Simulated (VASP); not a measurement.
# Hf in VASP: a series of runs, part 2 of 3

VASP 6.6.1. The steps go on from the part before.

**3. Electric field gradients, PBEsol (zz strain of +2 %)**

INCAR

```
SYSTEM = Hf
ALGO     = Normal         ! electronic algorithm
EDIFF    = 1E-8           ! SCF threshold, eV
ENCUT    = 400            ! plane-wave cutoff, eV
GGA      = PS             ! functional
GGA_COMPAT= .False.      
ISIF     = 2              ! what is computed and relaxed
ISMEAR   = -1             ! smearing method
LASPH    = .True.         ! aspherical terms in the spheres
LCHARG   = .False.        ! write CHGCAR
LEFG     = .True.       
LREAL    = .False.        ! projectors in reciprocal space
LWAVE    = .False.        ! write WAVECAR
NBANDS   = 11             ! bands
NELM     = 120            ! most SCF steps
PREC     = Accurate       ! precision mode
SIGMA    = 0.03           ! smearing width, eV
```

KPOINTS

```
k-points
0
Gamma
  16 16 16
  0 0 0
```

POSCAR

```
Hf
1.0
    0.0000000000      2.2200000000      2.2644000000
    2.2200000000      0.0000000000      2.2644000000
    2.2200000000      2.2200000000      0.0000000000
Hf
1
Direct
    0.0000000000      0.0000000000      0.0000000000
```

Potentials or basis: VASP PAW PBE potentials, release 64 (Hf_pv).

Run with:

```
$ cat potpaw_PBE.64/Hf_pv/POTCAR > POTCAR
$ mpirun -np 1 vasp_std > vasp.out
```

OUTCAR:

```text
SYSTEM = Hf
   EDIFF = 1E-8
   ENCUT = 400
   GGA = PS
   ISIF = 2
   ISMEAR = -1
   LASPH = .True.
   LREAL = .False.
   NELM = 120
   PREC = Accurate

 ion  position               nearest neighbor table
   1  0.000  0.000  0.000-

  LATTYP: Found a body centered tetragonal cell.
 ALAT       =     3.1395541085
 C/A-ratio  =     1.4424978336

  Lattice vectors:

 A1 = (  -2.2200000000,   0.0000000000,   2.2644000000)
 A2 = (   2.2200000000,   0.0000000000,   2.2644000000)
 A3 = (   0.0000000000,   2.2200000000,  -2.2644000000)

Analysis of symmetry for initial positions (statically):
=====================================================================
 Subroutine PRICEL returns:
 Original cell was already a primitive cell.

 Routine SETGRP: Setting up the symmetry group for a
 body centered tetragonal supercell.

 Subroutine GETGRP returns: Found 16 space group operations
 (whereof 16 operations were pure point group operations)
 out of a pool of 16 trial point group operations.

The static configuration has the point symmetry D_4h.

Analysis of symmetry for dynamics (positions and initial velocities):
=====================================================================
 Subroutine PRICEL returns:
 Original cell was already a primitive cell.

 Routine SETGRP: Setting up the symmetry group for a
 body centered tetragonal supercell.

 Subroutine GETGRP returns: Found 16 space group operations
 (whereof 16 operations were pure point group operations)
 out of a pool of 16 trial point group operations.

The dynamic configuration has the point symmetry D_4h.

 Subroutine INISYM returns: Found 16 space group operations
 (whereof 16 operations are pure point group operations),
 and found     1 'primitive' translations

----------------------------------------------------------------------------------------

                                     Primitive cell

  volume of cell :      22.3197

  direct lattice vectors                    reciprocal lattice vectors
     0.000000000  2.220000000  2.264400000    -0.225225225  0.225225225  0.220809044
     2.220000000  0.000000000  2.264400000     0.225225225 -0.225225225  0.220809044
     2.220000000  2.220000000  0.000000000     0.225225225  0.225225225 -0.220809044

  length of vectors
     3.171105069  3.171105069  3.139554108     0.387568624  0.387568624  0.387568624

  position of ions in fractional coordinates (direct lattice)
     0.000000000  0.000000000  0.000000000

  ion indices of the primitive-cell ions
   primitive index   ion index
                 1           1

----------------------------------------------------------------------------------------

 KPOINTS: k-points

Automatic generation of k-mesh.
 Grid dimensions read from file:
 generate k-points for:   16   16   16

 Generating k-lattice:

  Cartesian coordinates                     Fractional coordinates (reciprocal lattice)
    -0.014076577  0.014076577  0.013800565     0.062500000  0.000000000  0.000000000
     0.014076577 -0.014076577  0.013800565     0.000000000  0.062500000  0.000000000
[... 71 lines left out ...]
   EMIN   =  10.00;   EMAX   =-10.00  energy-range for DOS
   EFERMI =   0.00;   METHOD = LEGACY
   ISMEAR =    -1;   SIGMA  =   0.03  broadening in eV -4-tet -1-fermi 0-gaus
   EFERMI_NEDOS =   21; number of points for ismear=-14 and -15
   IALGO  =     38    algorithm
   IMIX   =      4    mixing-type and parameters
     AMIX     =   0.40;   BMIX     =  1.00
     AMIX_MAG =   1.60;   BMIX_MAG =  1.00
  volume/ion in A,a.u.               =      22.32       150.62
  Fermi-wavevector in a.u.,A,eV,Ry     =   1.252694  2.367249 21.350851  1.569243
  Thomas-Fermi vector in A             =   2.386583
   LORBIT       =      0    0 simple, 1 ext, 2 COOP (PROOUT), +10 PAW based schemes
   GGA     = PS    functional components
   LHFCALC =     F    Hartree Fock is set to
   AEXX    =    0.0000 exact exchange contribution
   IVDW    =     0    specifies the selected vdW correction
   LEPSILON=     F    determine dielectric tensor
   LRPA    =     F    only Hartree local field effects (RPA)
 non-spin polarized calculation
  energy-cutoff  :      400.00
  volume of cell :       22.32
 maximum number of plane-waves:       416
 NGX is ok and might be reduce to    24

 number of electron      10.0000000 magnetization

 Free energy of the ion-electron system (eV)
  ---------------------------------------------------
  ext. energy  EPLUGINS =         0.00000000
  ---------------------------------------------------
  free energy    TOTEN  =       -10.42243480 eV

  energy without entropy =      -10.41708114  energy(sigma->0) =      -10.41975797

 E-fermi :   4.5961     XC(G=0): -11.4039

 val. band max:        4.5943280599   @ k =   0.5000   0.0625   0.1250
 cond. band min:       4.5991825346   @ k =  -0.3750   0.3125   0.1875
 fundamental gap:      0.0048544747
 Fermi energy:         4.5960768640

 k-point     1 :       0.0000    0.0000    0.0000
  band No.  band energies     occupation
      1     -25.3576      2.00000
      2     -25.3576      2.00000
      3     -25.3571      2.00000
      4      -2.6266      2.00000
      5       5.8359      0.00000
      6       6.0682      0.00000
      7       6.0682      0.00000
      8       8.6064      0.00000
      9       8.9447      0.00000
     10      15.9800      0.00000
     11      17.6540      0.00000
[... 309 lines left out ...]
 k-point    24 :      -0.0625    0.0625    0.0000
  band No.  band energies     occupation
      1     -25.4415      2.00000
      2     -25.3796      2.00000
      3     -25.3621      2.00000
      4      -2.2597      2.00000
      5       5.6781      0.00000
      6       6.0301      0.00000
      7       6.2366      0.00000
      8       8.5820      0.00000
      9       8.6253      0.00000
     10      16.7810      0.00000
     11      17.6522      0.00000

 [... further k-points ...]

------------------------ aborting loop because EDIFF is reached ----------------------------------------

  FORCE on cell =-STRESS in cart. coord.  units (eV):
  Direction    XX          YY          ZZ          XY          YZ          ZX
  --------------------------------------------------------------------------------------
  -------------------------------------------------------------------------------------
  Total       -0.5353204     -0.5353204     -0.6206523      0.0000000      0.0000000     -0.0000000
  in kB      -38.4268935    -38.4268935    -44.5522745      0.0000000      0.0000000     -0.0000000
  external PRESSURE =     -40.4686872 kB  Pullay stress =       0.0000000 kB

 VOLUME and BASIS-vectors are now :
 -----------------------------------------------------------------------------
  energy-cutoff  :      400.00
  volume of cell :       22.32
      direct lattice vectors                 reciprocal lattice vectors
     0.000000000  2.220000000  2.264400000    -0.225225225  0.225225225  0.220809044
     2.220000000  0.000000000  2.264400000     0.225225225 -0.225225225  0.220809044
     2.220000000  2.220000000  0.000000000     0.225225225  0.225225225 -0.220809044

 POSITION                                       TOTAL-FORCE (eV/Angst)
 -----------------------------------------------------------------------------------
      0.00000      0.00000      0.00000         0.000000     -0.000000      0.000000
 -----------------------------------------------------------------------------------
    total drift:                                0.000000      0.000000     -0.000000

  FREE ENERGIE OF THE ION-ELECTRON SYSTEM (eV)
  ---------------------------------------------------
  free  energy   TOTEN  =       -10.4224348041 eV

  energy  without entropy=      -10.4170811404  energy(sigma->0) =      -10.41975797

 Electric field gradients (V/A^2)
---------------------------------------------------------------------
 ion       V_xx      V_yy      V_zz      V_xy      V_xz      V_yz
---------------------------------------------------------------------
   1       8.182     8.182   -16.364     0.001    -0.001    -0.001
---------------------------------------------------------------------

 Electric field gradients after diagonalization (V/A^2)
 (convention: |V_zz| > |V_xx| > |V_yy|)
----------------------------------------------------------------------
 ion       V_xx      V_yy      V_zz     asymmetry (V_yy - V_xx)/ V_zz
----------------------------------------------------------------------
   1       8.183     8.181   -16.364       0.000
----------------------------------------------------------------------

           NMR quadrupolar parameters

 Cq : quadrupolar parameter    Cq=e*Q*V_zz/h
 eta: asymmetry parameters     (V_yy - V_xx)/ V_zz
 Q  : nuclear electric quadrupole moment in mb (millibarn)
----------------------------------------------------------------------
 ion       Cq(MHz)       eta       Q (mb)
----------------------------------------------------------------------
   1      -0.040       0.000       1.000
----------------------------------------------------------------------
```

Run time: 41 s. Hardware: 1 thread of Intel Xeon (Emerald Rapids), shared host; peak memory 0.18 GiB.

Results:

```yaml
Free_energy: -10.4224 eV
Pressure: -4.0 GPa
Band_gap_on_the_k_mesh: zero (bands 5 and 6 overlap by 1.71 eV)
Largest_electric_field_gradient_by_atom: Hf -16.4 V/Å²
```

Electric field gradients, principal values (V/Å²):
```
atom  least  middle  greatest (by size)
1 Hf  8.181   8.183             -16.364
```

Caveat: the cell differs from its parent crystal (zz strain of +2 %); the cell stands under tension; without QUAD_EFG the Cq values of the log hold for a quadrupole moment of 1 mb, not for the nuclei; the PAW data sets were made with another functional, which shifts forces and pressure a little; spin-orbit coupling is left out, which moves the levels of the heavy elements.

**4. Electric field gradients, PBEsol (equal xx and yy strain of +1 %)**

INCAR

```
SYSTEM = Hf
ALGO = Normal ; EDIFF = 1E-8
ENCUT = 400 ; GGA = PS
GGA_COMPAT = .False. ; ISIF = 2
ISMEAR = -1 ; LASPH = .True.
LCHARG = .False. ; LEFG = .True.
LREAL = .False. ; LWAVE = .False.
NBANDS = 11 ; NELM = 120
PREC = Accurate ; SIGMA = 0.03
```

KPOINTS is that of step 3.

POSCAR

```
Hf
1.0
    0.0000000000      2.2422000000      2.2200000000
    2.2422000000      0.0000000000      2.2200000000
    2.2422000000      2.2422000000      0.0000000000
Hf
1
Direct
    0.0000000000      0.0000000000      0.0000000000
```

Potentials or basis: VASP PAW PBE potentials, release 64 (Hf_pv).

Run with:

```
$ cat potpaw_PBE.64/Hf_pv/POTCAR > POTCAR
$ mpirun -np 1 vasp_std > vasp.out
```

OUTCAR:

```text
SYSTEM = Hf
   EDIFF = 1E-8
   ENCUT = 400
   GGA = PS
   ISIF = 2
   ISMEAR = -1
   LASPH = .True.
   LREAL = .False.
   NELM = 120
   PREC = Accurate

 ion  position               nearest neighbor table
   1  0.000  0.000  0.000-

  LATTYP: Found a body centered tetragonal cell.
 ALAT       =     3.1709496496
 C/A-ratio  =     1.4002114479

  Lattice vectors:

 A1 = (   0.0000000000,  -2.2422000000,  -2.2200000000)
 A2 = (   0.0000000000,   2.2422000000,  -2.2200000000)
 A3 = (   2.2422000000,   0.0000000000,   2.2200000000)

Analysis of symmetry for initial positions (statically):
=====================================================================
 Subroutine PRICEL returns:
 Original cell was already a primitive cell.

 Routine SETGRP: Setting up the symmetry group for a
 body centered tetragonal supercell.

 Subroutine GETGRP returns: Found 16 space group operations
 (whereof 16 operations were pure point group operations)
 out of a pool of 16 trial point group operations.

The static configuration has the point symmetry D_4h.

Analysis of symmetry for dynamics (positions and initial velocities):
=====================================================================
 Subroutine PRICEL returns:
 Original cell was already a primitive cell.

 Routine SETGRP: Setting up the symmetry group for a
 body centered tetragonal supercell.

 Subroutine GETGRP returns: Found 16 space group operations
 (whereof 16 operations were pure point group operations)
 out of a pool of 16 trial point group operations.

The dynamic configuration has the point symmetry D_4h.

[... 161 lines left out ...]
      7       6.0650      0.00000
      8       8.6953      0.00000
      9       8.8598      0.00000
     10      15.9753      0.00000
     11      17.6536      0.00000
[... 309 lines left out ...]
 k-point    24 :      -0.0625    0.0625    0.0000
  band No.  band energies     occupation
      1     -25.4362      2.00000
      2     -25.3822      2.00000
      3     -25.3637      2.00000
      4      -2.2671      2.00000
      5       5.6016      0.00000
      6       6.1178      0.00000
      7       6.2415      0.00000
      8       8.3616      0.00000
      9       8.8334      0.00000
     10      16.7584      0.00000
     11      17.6517      0.00000

 [... further k-points ...]

------------------------ aborting loop because EDIFF is reached ----------------------------------------

  FORCE on cell =-STRESS in cart. coord.  units (eV):
  Direction    XX          YY          ZZ          XY          YZ          ZX
  --------------------------------------------------------------------------------------
  -------------------------------------------------------------------------------------
  Total       -0.5692520     -0.5692520     -0.5482146      0.0000000      0.0000000      0.0000000
  in kB      -40.8586023    -40.8586023    -39.3486225      0.0000000      0.0000000      0.0000000
  external PRESSURE =     -40.3552757 kB  Pullay stress =       0.0000000 kB

 VOLUME and BASIS-vectors are now :
 -----------------------------------------------------------------------------
  energy-cutoff  :      400.00
  volume of cell :       22.32
      direct lattice vectors                 reciprocal lattice vectors
     0.000000000  2.242200000  2.220000000    -0.222995273  0.222995273  0.225225225
     2.242200000  0.000000000  2.220000000     0.222995273 -0.222995273  0.225225225
     2.242200000  2.242200000  0.000000000     0.222995273  0.222995273 -0.225225225

 POSITION                                       TOTAL-FORCE (eV/Angst)
 -----------------------------------------------------------------------------------
      0.00000      0.00000      0.00000         0.000000      0.000000      0.000000
 -----------------------------------------------------------------------------------
    total drift:                               -0.000000      0.000000     -0.000000

  FREE ENERGIE OF THE ION-ELECTRON SYSTEM (eV)
  ---------------------------------------------------
  free  energy   TOTEN  =       -10.4227233727 eV

  energy  without entropy=      -10.4169432235  energy(sigma->0) =      -10.41983330

 Electric field gradients (V/A^2)
---------------------------------------------------------------------
 ion       V_xx      V_yy      V_zz      V_xy      V_xz      V_yz
---------------------------------------------------------------------
   1      -4.741    -4.741     9.481    -0.000    -0.000    -0.000
---------------------------------------------------------------------

 Electric field gradients after diagonalization (V/A^2)
 (convention: |V_zz| > |V_xx| > |V_yy|)
----------------------------------------------------------------------
 ion       V_xx      V_yy      V_zz     asymmetry (V_yy - V_xx)/ V_zz
----------------------------------------------------------------------
   1      -4.741    -4.740     9.481       0.000
----------------------------------------------------------------------

           NMR quadrupolar parameters

 Cq : quadrupolar parameter    Cq=e*Q*V_zz/h
 eta: asymmetry parameters     (V_yy - V_xx)/ V_zz
 Q  : nuclear electric quadrupole moment in mb (millibarn)
----------------------------------------------------------------------
 ion       Cq(MHz)       eta       Q (mb)
----------------------------------------------------------------------
   1       0.023       0.000       1.000
----------------------------------------------------------------------
```

OSZICAR:

```text
N       E                     dE             d eps       ncg     rms          rms(c)
DAV:   1     0.106067332973E+02    0.10607E+02   -0.50074E+03  7823   0.686E+02
DAV:   2    -0.103856078780E+02   -0.20992E+02   -0.20347E+02  9410   0.139E+02
DAV:   3    -0.107977956740E+02   -0.41219E+00   -0.40859E+00  9673   0.139E+01
DAV:   4    -0.107994135467E+02   -0.16179E-02   -0.16174E-02  8769   0.107E+00
DAV:   5    -0.107994225718E+02   -0.90250E-05   -0.90241E-05  9898   0.703E-02    0.462E+01
DAV:   6    -0.105207907528E+02    0.27863E+00   -0.22673E-01  8629   0.347E+00    0.273E+01
DAV:   7    -0.104271291167E+02    0.93662E-01   -0.33936E-01  9037   0.409E+00    0.121E+00
DAV:   8    -0.104226859822E+02    0.44431E-02   -0.26748E-02  8572   0.112E+00    0.213E-01
DAV:   9    -0.104227238135E+02   -0.37831E-04   -0.40228E-04  9327   0.163E-01    0.505E-02
DAV:  10    -0.104227238335E+02   -0.19975E-07   -0.20729E-05  8809   0.336E-02    0.436E-02
DAV:  11    -0.104227233839E+02    0.44960E-06   -0.35533E-06  9214   0.140E-02    0.302E-03
DAV:  12    -0.104227234091E+02   -0.25171E-07   -0.49422E-08  9495   0.203E-03    0.234E-03
DAV:  13    -0.104227233719E+02    0.37183E-07   -0.12706E-09  5705   0.284E-04    0.571E-05
DAV:  14    -0.104227233727E+02   -0.77080E-09   -0.15219E-10  5051   0.111E-04
   1 F= -.10422723E+02 E0= -.10419833E+02  d E =-.578015E-02
```

Wall time 56 s (1 thread of Intel Xeon 8481C, shared host); peak memory 0.18 GiB.

What came out:

* Free energy: -10.4227 eV
* Pressure: -4.0 GPa
* Band gap on the k mesh: zero (bands 5 and 6 overlap by 1.76 eV)
* Largest electric field gradient by atom: Hf +9.5 V/Å²

Stress tensor (GPa, compression positive):
```
-4.09  0.00  0.00
 0.00 -4.09  0.00
 0.00  0.00 -3.93
```

Levels at points of the mesh, in eV from the Fermi level:
```
           k point  band 1  band 2  band 3  band 4  band 5  band 6  band 7  band 8  band 9  band 10
(0.00, 0.00, 0.00)  -29.95  -29.95  -29.95   -7.22    1.36    1.36    1.47    4.10    4.27    11.38
(0.50, 0.00, 0.00)  -30.77  -30.07  -30.06   -3.65    0.62    1.11    1.23    6.28    6.36     9.39
(0.50, 0.50, 0.00)  -30.72  -30.26  -30.26   -3.25   -2.15    2.66    6.32    6.96    6.96     9.83
(0.50, 0.00, 0.50)  -30.72  -30.25  -30.23   -3.27   -2.12    2.50    6.33    6.89    7.02     9.91
```

Electric field gradients, principal values (V/Å²):
```csv
atom,least,middle,greatest (by size)
1 Hf,-4.740,-4.741,9.481
```

Caveat: the cell differs from its parent crystal (equal xx and yy strain of +1 %); the cell stands under tension; without QUAD_EFG the Cq values of the log hold for a quadrupole moment of 1 mb, not for the nuclei; the PAW data sets were made with another functional, which shifts forces and pressure a little; spin-orbit coupling is left out, which moves the levels of the heavy elements.

(Continued in part 3 of 3.)
